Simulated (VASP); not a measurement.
# Ir (Fm-3m) in VASP: relaxation of cell and atoms with PBE

Aim: the relaxation of cell and atoms of Ir with PBE.

All numbers are computed with VASP 6.6.1; they aren't measurements. Logs are shortened: lines on timing, memory, paths and dates and some standing lists are left out, and cuts for length are marked.

**1. The cell of the first run**

It takes space group Fm-3m (No. 225, cubic). Conventional cell: a = 3.876 Å, b = 3.876 Å, c = 3.876 Å, α = 90.00°, β = 90.00°, γ = 90.00°. Within 3.6 Å of Ir (site symmetry m-3m) lie 12 Ir at 2.74 Å.

**2. Relaxation of cell and atoms, PBE**

Input file INCAR:

```
PREC = Accurate
ENCUT = 500
EDIFF = 1E-7
ISMEAR = 0
SIGMA = 0.1
LREAL = F
LASPH = T
NELM = 120
ALGO = Normal
ISIF = 3
LWAVE = F
LCHARG = F
GGA = PE
IBRION = 2
NSW = 100
EDIFFG = -0.002
GGA_COMPAT = F
NELMIN = 4
```

Input file KPOINTS:

```
regular mesh
0
Gamma
  18 18 18
```

Input file POSCAR:

```
Ir
1.0
    0.0000000000      1.9378957061      1.9378957061
    1.9378957061      0.0000000000      1.9378957061
    1.9378957061      1.9378957061      0.0000000000
Ir
1
Direct
    0.0000000000      0.0000000000      0.0000000000
```

Potentials or basis: VASP PAW PBE potentials, release 64 (Ir).

On the command line:

```
$ cat potpaw_PBE.64/Ir/POTCAR > POTCAR
$ mpirun -np 1 vasp_std > vasp.out
```

OUTCAR:

```text
PREC = Accurate
   ENCUT = 500
   EDIFF = 1E-7
   ISMEAR = 0
   LREAL = F
   LASPH = T
   NELM = 120
   ISIF = 3
   GGA = PE
   IBRION = 2
   NSW = 100
   EDIFFG = -0.002
   NELMIN = 4

 ion  position               nearest neighbor table
   1  0.000  0.000  0.000-

  LATTYP: Found a face centered cubic cell.
 ALAT       =     3.8757914122

  Lattice vectors:

 A1 = (   0.0000000000,   1.9378957061,   1.9378957061)
 A2 = (   1.9378957061,   0.0000000000,   1.9378957061)
 A3 = (   1.9378957061,   1.9378957061,   0.0000000000)

Analysis of symmetry for initial positions (statically):
=====================================================================
 Subroutine PRICEL returns:
 Original cell was already a primitive cell.

 Routine SETGRP: Setting up the symmetry group for a
 face centered cubic supercell.

 Subroutine GETGRP returns: Found 48 space group operations
 (whereof 48 operations were pure point group operations)
 out of a pool of 48 trial point group operations.

The static configuration has the point symmetry O_h .

Analysis of symmetry for dynamics (positions and initial velocities):
=====================================================================
 Subroutine PRICEL returns:
 Original cell was already a primitive cell.

 Routine SETGRP: Setting up the symmetry group for a
 face centered cubic supercell.

 Subroutine GETGRP returns: Found 48 space group operations
 (whereof 48 operations were pure point group operations)
 out of a pool of 48 trial point group operations.

The dynamic configuration has the point symmetry O_h .

 Subroutine INISYM returns: Found 48 space group operations
 (whereof 48 operations are pure point group operations),
 and found     1 'primitive' translations

----------------------------------------------------------------------------------------

                                     Primitive cell

  volume of cell :      14.5553

  direct lattice vectors                    reciprocal lattice vectors
     0.000000000  1.937895706  1.937895706    -0.258011821  0.258011821  0.258011821
     1.937895706  0.000000000  1.937895706     0.258011821 -0.258011821  0.258011821
     1.937895706  1.937895706  0.000000000     0.258011821  0.258011821 -0.258011821

  length of vectors
     2.740598390  2.740598390  2.740598390     0.446889583  0.446889583  0.446889583

  position of ions in fractional coordinates (direct lattice)
     0.000000000  0.000000000  0.000000000

  ion indices of the primitive-cell ions
   primitive index   ion index
                 1           1

----------------------------------------------------------------------------------------

 KPOINTS: regular mesh

Automatic generation of k-mesh.
 Grid dimensions read from file:
 generate k-points for:   18   18   18

 Generating k-lattice:

  Cartesian coordinates                     Fractional coordinates (reciprocal lattice)
    -0.014333990  0.014333990  0.014333990     0.055555556  0.000000000  0.000000000
     0.014333990 -0.014333990  0.014333990     0.000000000  0.055555556  0.000000000
     0.014333990  0.014333990 -0.014333990     0.000000000  0.000000000  0.055555556

  Length of vectors
     0.024827199  0.024827199  0.024827199

  Shift w.r.t. Gamma in fractional coordinates (k-lattice)
     0.000000000  0.000000000  0.000000000

 Subroutine IBZKPT returns following result:
 ===========================================

 Found    195 irreducible k-points:

 Following reciprocal coordinates:
            Coordinates               Weight
  0.000000  0.000000  0.000000      1.000000
  0.055556  0.000000  0.000000      8.000000
  0.111111  0.000000  0.000000      8.000000
  0.166667  0.000000  0.000000      8.000000
  0.222222  0.000000  0.000000      8.000000
  0.277778  0.000000  0.000000      8.000000
[... 16 lines left out ...]
 -0.277778  0.055556  0.000000     24.000000
 -0.222222  0.055556  0.000000     24.000000
 [... further k-points ...]
   k-points           NKPTS =    195   k-points in BZ     NKDIM =    195   number of bands    NBANDS=      8
   number of dos      NEDOS =    301   number of ions     NIONS =      1
   total plane-waves  NPLWV =   8000
   dimension x,y,z NGX =    20 NGY =   20 NGZ =   20
   dimension x,y,z NGXF=    40 NGYF=   40 NGZF=   40
   ions per type =               1
   NGX,Y,Z   is equivalent  to a cutoff of  12.13, 12.13, 12.13 a.u.
   NGXF,Y,Z  is equivalent  to a cutoff of  24.26, 24.26, 24.26 a.u.
 SYSTEM =  unknown system
   PREC   = accura    normal or accurate (medium, high low for compatibility)
   ISTART =      0    job   : 0-new  1-cont  2-samecut
   ICHARG =      2    charge: 1-file 2-atom 10-const
   ISPIN  =      1    spin polarized calculation?
   LNONCOLLINEAR =      F non collinear calculations
   LSORBIT =      F    spin-orbit coupling
   LASPH  =      T    aspherical Exc in radial PAW
   ENCUT  =  500.0 eV  36.75 Ry    6.06 a.u.   5.00  5.00  5.00*2*pi/ulx,y,z
   NELM   =    120;   NELMIN=  4; NELMDL= -5     # of ELM steps
   EDIFF  = 0.1E-06   stopping-criterion for ELM
   LREAL  =      F    real-space projection
   EDIFFG = -.2E-02   stopping-criterion for IOM
   NSW    =    100    number of steps for IOM
   IBRION =      2    ionic relax: 0-MD 1-quasi-New 2-CG
   NFREE  =      1    steps in history (QN), initial steepest desc. (CG)
   ISIF   =      3    stress and relaxation
   ISYM   =      2    0-nonsym 1-usesym 2-fastsym
   POTIM  = 0.5000    time-step for ionic-motion
   TEBEG  =    0.0;   TEEND  =   0.0 temperature during run
   PSTRESS=    0.0 pullay stress
   NELECT =       9.0000    total number of electrons
   NUPDOWN=      -1.0000    fix difference up-down
   EMIN   =  10.00;   EMAX   =-10.00  energy-range for DOS
   EFERMI =   0.00;   METHOD = LEGACY
   ISMEAR =     0;   SIGMA  =   0.10  broadening in eV -4-tet -1-fermi 0-gaus
   EFERMI_NEDOS =   21; number of points for ismear=-14 and -15
   IALGO  =     38    algorithm
   IMIX   =      4    mixing-type and parameters
     AMIX     =   0.40;   BMIX     =  1.00
     AMIX_MAG =   1.60;   BMIX_MAG =  1.00
  volume/ion in A,a.u.               =      14.56        98.22
  Fermi-wavevector in a.u.,A,eV,Ry     =   1.394704  2.635608 26.466029  1.945198
  Thomas-Fermi vector in A             =   2.518227
   LORBIT       =      0    0 simple, 1 ext, 2 COOP (PROOUT), +10 PAW based schemes
   GGA     = PE    functional components
   LHFCALC =     F    Hartree Fock is set to
   AEXX    =    0.0000 exact exchange contribution
   IVDW    =     0    specifies the selected vdW correction
   LEPSILON=     F    determine dielectric tensor
   LRPA    =     F    only Hartree local field effects (RPA)
 conjugate gradient relaxation of ions
 non-spin polarized calculation
 Gauss-broadening in eV      SIGMA  =   0.10
  energy-cutoff  :      500.00
  volume of cell :       14.56
 maximum number of plane-waves:       380
   NGX =  9   NGY =  9   NGZ =  9

--------------------------------------- Ionic step        1  -------------------------------------------

 number of electron       9.0000000 magnetization

 Free energy of the ion-electron system (eV)
  ---------------------------------------------------
  ext. energy  EPLUGINS =         0.00000000
  ---------------------------------------------------
  free energy    TOTEN  =        -8.85356962 eV

  energy without entropy =       -8.84816504  energy(sigma->0) =       -8.85086733

------------------------ aborting loop because EDIFF is reached ----------------------------------------

  FORCE on cell =-STRESS in cart. coord.  units (eV):
  Direction    XX          YY          ZZ          XY          YZ          ZX
  --------------------------------------------------------------------------------------
  -------------------------------------------------------------------------------------
  Total       -0.0847589     -0.0847589     -0.0847589     -0.0000000     -0.0000000      0.0000000
  in kB       -9.3298509     -9.3298509     -9.3298509     -0.0000000     -0.0000000      0.0000000
  external PRESSURE =      -9.3298509 kB  Pullay stress =       0.0000000 kB
[... 20 lines left out ...]
  energy  without entropy=       -8.8481650366  energy(sigma->0) =       -8.85086733

--------------------------------------- Ionic step        2  -------------------------------------------

 number of electron       9.0000000 magnetization

 E-fermi :  10.1603     XC(G=0): -13.8921

 val. band max:       10.1569687529   @ k =   0.5000   0.2222   0.1111
 cond. band min:      10.1652837373   @ k =   0.3333   0.1111   0.0556
 fundamental gap:      0.0083149844
 Fermi energy:        10.1603417807

 k-point     1 :       0.0000    0.0000    0.0000
  band No.  band energies     occupation
      1      -0.8182      2.00000
      2       6.3372      2.00000
      3       6.3372      2.00000
      4       6.3372      2.00000
      5       8.9577      2.00000
      6       8.9577      2.00000
      7      24.4842      0.00000
      8      29.9746      0.00000
[... 285 lines left out ...]
  energy  without entropy=       -8.8469535254  energy(sigma->0) =       -8.84959047

--------------------------------------- Ionic step        3  -------------------------------------------

 number of electron       9.0000000 magnetization

 Free energy of the ion-electron system (eV)
  ---------------------------------------------------
  ext. energy  EPLUGINS =         0.00000000
  ---------------------------------------------------
  free energy    TOTEN  =        -8.85368848 eV

  energy without entropy =       -8.84831321  energy(sigma->0) =       -8.85100084

 E-fermi :   9.9957     XC(G=0): -13.8354

 val. band max:        9.9930851628   @ k =   0.5000   0.2222   0.1111
 cond. band min:      10.0000728442   @ k =   0.3333   0.1111   0.0556
 fundamental gap:      0.0069876814
 Fermi energy:         9.9957199963

 k-point     1 :       0.0000    0.0000    0.0000
  band No.  band energies     occupation
      1      -0.8791      2.00000
      2       6.2294      2.00000
      3       6.2294      2.00000
      4       6.2294      2.00000
      5       8.8100      2.00000
      6       8.8100      2.00000
      7      24.3388      0.00000
      8      29.7725      0.00000
[... 281 lines left out ...]
  FREE ENERGIE OF THE ION-ELECTRON SYSTEM (eV)
  ---------------------------------------------------
  free  energy   TOTEN  =        -8.8536884784 eV

  energy  without entropy=       -8.8483132113  energy(sigma->0) =       -8.85100084

 reached required accuracy - stopping structural energy minimisation
```

It took 26 s on 1 thread of Intel Xeon 8481C, shared host; peak memory 0.15 GiB.

What came out:

* Free energy: -8.8537 eV
* Relaxed volume: 14.52 Å³/atom
* Relaxed cell: a = 2.738 Å, b = 2.738 Å, c = 2.738 Å, α = 60.00°, β = 60.00°, γ = 60.00°
* Space group after relaxing (to 0.1 Å): Fm-3m (No. 225)
* Energy gained by relaxing: 0.1 meV/atom
* Ionic steps: 3
* Pressure after relaxing: 0.0 GPa
* Band gap on the k mesh: zero (an odd number of electrons rules out a gap without spin polarisation)

The path:
```csv
step,energy change (eV),largest force (eV/Å),pressure (GPa),volume (Å³)
1,0.0000,0.0000,-0.93,14.56
2,0.0013,0.0000,3.45,14.38
3,-0.0001,0.0000,0.01,14.52
```

Final structure:
```
Ir
1.0
     0.00000    1.93613    1.93613
     1.93613    0.00000    1.93613
     1.93613    1.93613    0.00000
Ir
1
Cartesian
  0.0000 0.0000 0.0000
```

Levels at points of the mesh, in eV from the Fermi level:
```tsv
k point	band 1	band 2	band 3	band 4	band 5	band 6	band 7	band 8
(0.00, 0.00, 0.00)	-10.87	-3.77	-3.77	-3.77	-1.19	-1.19	14.34	19.78
(0.50, 0.00, 0.00)	-7.86	-3.86	-3.86	-0.72	0.82	0.82	6.97	13.88
(0.50, 0.50, 0.00)	-7.65	-7.09	0.79	1.37	1.37	1.67	10.13	11.56
```

Caveat: spin-orbit coupling is left out, which moves the levels of the heavy elements.
